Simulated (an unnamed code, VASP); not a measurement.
## Hf: VASP beside the unnamed code

The input INCAR:

```
PREC = Accurate
ENCUT = 500
EDIFF = 1E-7
ISMEAR = 0
SIGMA = 0.1
LREAL = F
LASPH = T
NELM = 120
ALGO = Normal
ISIF = 3
LWAVE = F
LCHARG = F
GGA = PE
IBRION = 2
NSW = 90
EDIFFG = -0.04
GGA_COMPAT = F
NELMIN = 4
```

KPOINTS

```
regular mesh
0
Gamma
  6 6 6
```

POSCAR

```
Hf
1.0
    0.0000000000      2.9408856234      2.9408856234
    2.9408856234      0.0000000000      2.9408856234
    2.9408856234      2.9408856234      0.0000000000
Hf
2
Direct
    0.5000000000      0.5000000000      0.5000000000
    0.7500000000      0.7500000000      0.7500000000
```

Input for the unnamed code:

```yaml
crystal:
  lattice:
    - [0.0, 2.9408856234, 2.9408856234]
    - [2.9408856234, 0.0, 2.9408856234]
    - [2.9408856234, 2.9408856234, 0.0]
  atoms:
    - { symbol: Hf, position: [0.5, 0.5, 0.5] }
    - { symbol: Hf, position: [0.75, 0.75, 0.75] }
basis:
  ecutwfc: 420
kpoints:
  mp_grid: { grid: [6, 6, 6] }
hamiltonian:
  xc: pbe
scf:
  occupations: { method: gaussian, width: 0.1 }
  lower_state_search: "off"
output:
  forces: true
  stress: true
  eigenvalues: true
relax:
  adjacent_minimum: "off"
  f_tol: 0.04
  max_steps: 70
  cell: { stress_tol: 0.4 }
```

Alike in both runs: task relaxation of cell and atoms; functional PBE; k mesh 6 × 6 × 6; occupations gaussian, width 0.1 eV; no spin polarisation.

```csv
,VASP,unnamed code
version,VASP 6.6.1,unnamed code
potentials or method,"VASP PAW PBE potentials, release 64 (Hf_pv), cutoff 500 eV","scalar-relativistic, plane waves, PAW"
valence electrons in the cell,20,52
```

```tsv
	VASP	unnamed code	unnamed code less VASP
gap on the k mesh at the Fermi level, each at its own relaxed structure (eV)	none	none	-
relaxed volume (Å³/atom)	35.39	35.46	+0.072
relaxed cell length with the largest relative difference (Å)	4.643	4.646	+0.0032
```

A gap of «none» marks a metal or a gap that the smearing closes. VASP's potentials hold 20 valence electrons a cell and the unnamed code's 52, so a difference there can come from the potentials and not from the codes.

Spin-orbit coupling is off throughout. Noted on VASP's run: the volume moved by over 15 %.
